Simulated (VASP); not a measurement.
# HfO2 in VASP: notebook

Runs on HfO2. Level: r2SCAN. Tasks: single point.

All numbers are computed with VASP 6.6.1; they aren't measurements. Logs are shortened: lines on timing, memory, paths and dates and some standing lists are left out, and cuts for length are marked.

**1. The cell of the first run**

The cell holds a slab with vacuum, 3 atoms: a = 3.232 Å, b = 3.232 Å, c = 29.276 Å, α = 90.00°, β = 90.00°, γ = 120.00°.

**2. Single point, r2SCAN**

POSCAR reads:

```
HfO2
1.0
    3.2321279696      0.0000000000      0.0000000000
   -1.6160639848      2.7991049299      0.0000000000
    0.0000000000      0.0000000000     29.2760023432
Hf O
1 2
Direct
    0.0000000000      0.0000000000      0.3074190217
    0.3333333333      0.6666666667      0.3401968248
    0.6666666667      0.3333333333      0.2746412186
```

INCAR.step1 reads:

```
ALGO = Normal
DIPOL = 0.5 0.5 0.307
EDIFF = 1E-4
ENCUT = 520
GGA = PE
IDIPOL = 3
ISMEAR = 0
LASPH = True
LCHARG = False
LDIPOL = True
LREAL = False
LWAVE = True
NBANDS = 18
NELM = 60
PREC = Accurate
SIGMA = 0.01
```

INCAR.step2 reads:

```
ALGO = Normal
DIPOL = 0.5 0.5 0.307
EDIFF = 1E-7
ENCUT = 520
IDIPOL = 3
ISIF = 2
ISMEAR = 0
ISTART = 1
LASPH = True
LCHARG = False
LDIPOL = True
LMIXTAU = True
LREAL = False
LWAVE = False
METAGGA = R2SCAN
NBANDS = 18
NELM = 60
PREC = Accurate
SIGMA = 0.01
```

KPOINTS reads:

```
k-points
0
Gamma
  12 12 1
```

Potentials or basis: VASP PAW PBE potentials, release 64 (Hf_pv, O).

The run is started by

```console
> cat potpaw_PBE.64/Hf_pv/POTCAR potpaw_PBE.64/O/POTCAR > POTCAR
> cp INCAR.step1 INCAR
> mpirun -np 1 vasp_std > vasp.out
> cp INCAR.step2 INCAR
> mpirun -np 1 vasp_std > vasp.out
```

OUTCAR:

```text
EDIFF = 1E-7
   ENCUT = 520
   ISIF = 2
   ISMEAR = 0
   ISTART = 1
   LASPH = True
   LREAL = False
   METAGGA = R2SCAN
   NELM = 60
   PREC = Accurate

 ion  position               nearest neighbor table
   1  0.000  0.000  0.307-   3 2.10   2 2.10   3 2.10   2 2.10   3 2.10   2 2.10
   2  0.333  0.667  0.340-   1 2.10   1 2.10   1 2.10
   3  0.667  0.333  0.275-   1 2.10   1 2.10   1 2.10

  LATTYP: Found a hexagonal cell.
 ALAT       =     3.2321279696
 C/A-ratio  =     9.0578104019

  Lattice vectors:

 A1 = (   3.2321279696,   0.0000000000,   0.0000000000)
 A2 = (  -1.6160639848,   2.7991049299,   0.0000000000)
 A3 = (   0.0000000000,   0.0000000000,  29.2760023432)

Analysis of symmetry for initial positions (statically):
=====================================================================
 Subroutine PRICEL returns:
 Original cell was already a primitive cell.

 Routine SETGRP: Setting up the symmetry group for a
 hexagonal supercell.

 Subroutine GETGRP returns: Found 12 space group operations
 (whereof  6 operations were pure point group operations)
 out of a pool of 24 trial point group operations.

The static configuration has the point symmetry C_3v.
 The point group associated with its full space group is D_3d.

Analysis of symmetry for dynamics (positions and initial velocities):
=====================================================================
 Subroutine PRICEL returns:
 Original cell was already a primitive cell.

 Routine SETGRP: Setting up the symmetry group for a
 hexagonal supercell.

 Subroutine GETGRP returns: Found 12 space group operations
 (whereof  6 operations were pure point group operations)
 out of a pool of 24 trial point group operations.

The dynamic configuration has the point symmetry C_3v.
 The point group associated with its full space group is D_3d.

 Subroutine INISYM returns: Found 12 space group operations
 (whereof  6 operations are pure point group operations),
 and found     1 'primitive' translations

----------------------------------------------------------------------------------------

                                     Primitive cell

  volume of cell :     264.8619

  direct lattice vectors                    reciprocal lattice vectors
     3.232127970  0.000000000  0.000000000     0.309393690  0.178628530  0.000000000
    -1.616063985  2.799104930  0.000000000     0.000000000  0.357257061  0.000000000
     0.000000000  0.000000000 29.276002343     0.000000000  0.000000000  0.034157669

  length of vectors
     3.232127970  3.232127970 29.276002343     0.357257061  0.357257061  0.034157669

  position of ions in fractional coordinates (direct lattice)
     0.000000000  0.000000000  0.307419022
     0.333333333  0.666666667  0.340196825
     0.666666667  0.333333333  0.274641219

  ion indices of the primitive-cell ions
   primitive index   ion index
                 1           1
                 2           2
                 3           3

----------------------------------------------------------------------------------------

 KPOINTS: k-points

Automatic generation of k-mesh.
 Grid dimensions read from file:
 generate k-points for:   12   12    1

 Generating k-lattice:

  Cartesian coordinates                     Fractional coordinates (reciprocal lattice)
     0.025782808  0.014885711  0.000000000     0.083333333  0.000000000  0.000000000
     0.000000000  0.029771422  0.000000000     0.000000000  0.083333333  0.000000000
     0.000000000  0.000000000  0.034157669     0.000000000  0.000000000  1.000000000

  Length of vectors
     0.029771422  0.029771422  0.034157669

  Shift w.r.t. Gamma in fractional coordinates (k-lattice)
     0.000000000  0.000000000  0.000000000

 Subroutine IBZKPT returns following result:
 ===========================================

 Found     19 irreducible k-points:

 Following reciprocal coordinates:
            Coordinates               Weight
  0.000000  0.000000  0.000000      1.000000
  0.083333  0.000000  0.000000      6.000000
  0.166667  0.000000  0.000000      6.000000
  0.250000  0.000000  0.000000      6.000000
  0.333333  0.000000  0.000000      6.000000
  0.416667  0.000000  0.000000      6.000000
[... 11 lines left out ...]
  0.333333  0.250000  0.000000     12.000000
  0.333333  0.333333  0.000000      2.000000
   k-points           NKPTS =     19   k-points in BZ     NKDIM =     19   number of bands    NBANDS=     18
   number of dos      NEDOS =    301   number of ions     NIONS =      3
   total plane-waves  NPLWV = 129024
   dimension x,y,z NGX =    24 NGY =   24 NGZ =  224
   dimension x,y,z NGXF=    48 NGYF=   48 NGZF=  448
   ions per type =               1   2
   NGX,Y,Z   is equivalent  to a cutoff of  12.34, 12.34, 12.72 a.u.
   NGXF,Y,Z  is equivalent  to a cutoff of  24.69, 24.69, 25.44 a.u.
 SYSTEM =  unknown system
   PREC   = accura    normal or accurate (medium, high low for compatibility)
   ISTART =      1    job   : 0-new  1-cont  2-samecut
   ICHARG =      0    charge: 1-file 2-atom 10-const
   ISPIN  =      1    spin polarized calculation?
   LNONCOLLINEAR =      F non collinear calculations
   LSORBIT =      F    spin-orbit coupling
   LASPH  =      T    aspherical Exc in radial PAW
   ENCUT  =  520.0 eV  38.22 Ry    6.18 a.u.   6.01  6.01 54.43*2*pi/ulx,y,z
   NELM   =     60;   NELMIN=  2; NELMDL=  0     # of ELM steps
   EDIFF  = 0.1E-06   stopping-criterion for ELM
   LREAL  =      F    real-space projection
   EDIFFG = 0.1E-05   stopping-criterion for IOM
   NSW    =      0    number of steps for IOM
   IBRION =     -1    ionic relax: 0-MD 1-quasi-New 2-CG
   NFREE  =      0    steps in history (QN), initial steepest desc. (CG)
   ISIF   =      2    stress and relaxation
   ISYM   =      2    0-nonsym 1-usesym 2-fastsym
   POTIM  = 0.5000    time-step for ionic-motion
   TEBEG  =    0.0;   TEEND  =   0.0 temperature during run
   PSTRESS=    0.0 pullay stress
   NELECT =      22.0000    total number of electrons
   NUPDOWN=      -1.0000    fix difference up-down
   EMIN   =  10.00;   EMAX   =-10.00  energy-range for DOS
   EFERMI =   0.00;   METHOD = LEGACY
   ISMEAR =     0;   SIGMA  =   0.01  broadening in eV -4-tet -1-fermi 0-gaus
   EFERMI_NEDOS =   21; number of points for ismear=-14 and -15
   IALGO  =     38    algorithm
   IMIX   =      4    mixing-type and parameters
     AMIX     =   0.40;   BMIX     =  1.00
     AMIX_MAG =   1.60;   BMIX_MAG =  1.00
  volume/ion in A,a.u.               =      88.29       595.79
  Fermi-wavevector in a.u.,A,eV,Ry     =   0.714292  1.349816  6.941873  0.510213
  Thomas-Fermi vector in A             =   1.802154
   LORBIT       =      0    0 simple, 1 ext, 2 COOP (PROOUT), +10 PAW based schemes
   METAGGA = R2SCAN    functional components
   LHFCALC =     F    Hartree Fock is set to
   AEXX    =    0.0000 exact exchange contribution
   IVDW    =     0    specifies the selected vdW correction
   LEPSILON=     F    determine dielectric tensor
   LRPA    =     F    only Hartree local field effects (RPA)
 non-spin polarized calculation
 Gauss-broadening in eV      SIGMA  =   0.01
  energy-cutoff  :      520.00
  volume of cell :      264.86
 maximum number of plane-waves:      7236
   NGX = 13   NGY = 13   NGZ =109

 dipolmoment           0.000000      0.000000      0.000000 electrons x Angstroem

 number of electron      22.0000009 magnetization

 dipolmoment           0.000000      0.000000     -0.000000 electrons x Angstroem

 Free energy of the ion-electron system (eV)
  ---------------------------------------------------
  ext. energy  EPLUGINS =         0.00000000
  ---------------------------------------------------
  free energy    TOTEN  =       -67.89350503 eV

  energy without entropy =      -67.89350503  energy(sigma->0) =      -67.89350503

 E-fermi :  -6.7423     XC(G=0):  -1.8770

 val. band max:       -6.8969983681   @ k =   0.1667   0.1667   0.0000
 cond. band min:      -1.4126061227   @ k =   0.5000   0.0000   0.0000
 fundamental gap:      5.4843922453
 Fermi energy:        -6.7422579032

 k-point     1 :       0.0000    0.0000    0.0000
  band No.  band energies     occupation
      1     -36.8830      2.00000
      2     -36.3780      2.00000
      3     -36.3780      2.00000
      4     -25.0024      2.00000
      5     -23.0996      2.00000
      6     -10.5989      2.00000
[... 10 lines left out ...]
     17       1.4960      0.00000
     18       1.7965      0.00000

 k-point     2 :       0.0833    0.0000    0.0000
  band No.  band energies     occupation
      1     -36.8705      2.00000
      2     -36.4405      2.00000
      3     -36.3884      2.00000
      4     -24.8872      2.00000
      5     -23.1722      2.00000
      6     -10.5603      2.00000
[... 10 lines left out ...]
     17       1.6146      0.00000
     18       1.9058      0.00000

 k-point     3 :       0.1667    0.0000    0.0000
  band No.  band energies     occupation
      1     -36.8367      2.00000
      2     -36.6054      2.00000
      3     -36.4168      2.00000
      4     -24.5837      2.00000
      5     -23.3559      2.00000
      6     -10.4487      2.00000
[... 10 lines left out ...]
     17       1.9975      0.00000
     18       2.2439      0.00000

 k-point     4 :       0.2500    0.0000    0.0000
  band No.  band energies     occupation
      1     -36.8398      2.00000
      2     -36.7699      2.00000
      3     -36.4553      2.00000
      4     -24.2361      2.00000
      5     -23.5307      2.00000
      6     -10.3676      2.00000
[... 270 lines left out ...]
      4     -23.8455      2.00000
      5     -23.5387      2.00000
      6     -10.3145      2.00000
[... 10 lines left out ...]
     17       4.7931      0.00000
     18       4.9447      0.00000

 k-point    18 :       0.3333    0.2500    0.0000
  band No.  band energies     occupation
      1     -37.0625      2.00000
      2     -36.8057      2.00000
      3     -36.6687      2.00000
      4     -23.8487      2.00000
      5     -23.4608      2.00000
      6     -10.3229      2.00000
[... 10 lines left out ...]
     17       5.4433      0.00000
     18       6.1129      0.00000

 k-point    19 :       0.3333    0.3333    0.0000
  band No.  band energies     occupation
      1     -36.9509      2.00000
      2     -36.9509      2.00000
      3     -36.6645      2.00000
      4     -23.6412      2.00000
      5     -23.6412      2.00000
      6      -9.8575      2.00000
[... 10 lines left out ...]
     17       6.0223      0.00000
     18       6.8533      0.00000

------------------------ aborting loop because EDIFF is reached ----------------------------------------

 vacuum level on the upper side and lower side of the slab       (xc-potential included)         0.003         0.002

  FORCE on cell =-STRESS in cart. coord.  units (eV):
  Direction    XX          YY          ZZ          XY          YZ          ZX
  --------------------------------------------------------------------------------------
  -------------------------------------------------------------------------------------
  Total       -0.8480218     -0.8480218     -0.4614709     -0.0000000     -0.0000000     -0.0000000
  in kB       -5.1297726     -5.1297726     -2.7914855     -0.0000000     -0.0000000     -0.0000000
  external PRESSURE =      -4.3503436 kB  Pullay stress =       0.0000000 kB

 VOLUME and BASIS-vectors are now :
 -----------------------------------------------------------------------------
  energy-cutoff  :      520.00
  volume of cell :      264.86
      direct lattice vectors                 reciprocal lattice vectors
     3.232127970  0.000000000  0.000000000     0.309393690  0.178628530  0.000000000
    -1.616063985  2.799104930  0.000000000     0.000000000  0.357257061  0.000000000
     0.000000000  0.000000000 29.276002343     0.000000000  0.000000000  0.034157669

 POSITION                                       TOTAL-FORCE (eV/Angst)
 -----------------------------------------------------------------------------------
      0.00000      0.00000      9.00000         0.000000      0.000000     -0.000000
     -0.00000      1.86607      9.95960         0.000000     -0.000000     -0.215876
      1.61606      0.93303      8.04040        -0.000000      0.000000      0.215876
 -----------------------------------------------------------------------------------
    total drift:                                0.000000      0.000000     -0.000101

  FREE ENERGIE OF THE ION-ELECTRON SYSTEM (eV)
  ---------------------------------------------------
  free  energy   TOTEN  =       -67.8935050257 eV

  energy  without entropy=      -67.8935050257  energy(sigma->0) =      -67.89350503

 vacuum level on the upper side and lower side of the slab         1.376         1.376
```

Run time: 8.8 min. Hardware: 1 thread of Intel Xeon Platinum 8488C (Sapphire Rapids), shared host; peak memory 0.45 GiB.

Results:

- Free energy: -67.8935 eV
- Largest force: 0.216 eV/Å
- Band gap on the k mesh: 5.48 eV (least direct gap 5.73 eV)

Forces on the atoms (eV/Å):
```
Hf   0.000  0.000  0.000
O    0.000  0.000 -0.216
O    0.000  0.000  0.216
```

Caveat: the PAW data sets were made with another functional, which shifts forces and pressure a little; spin-orbit coupling is left out, which moves the levels of the heavy elements.

(Continued in part 2 of 2.)
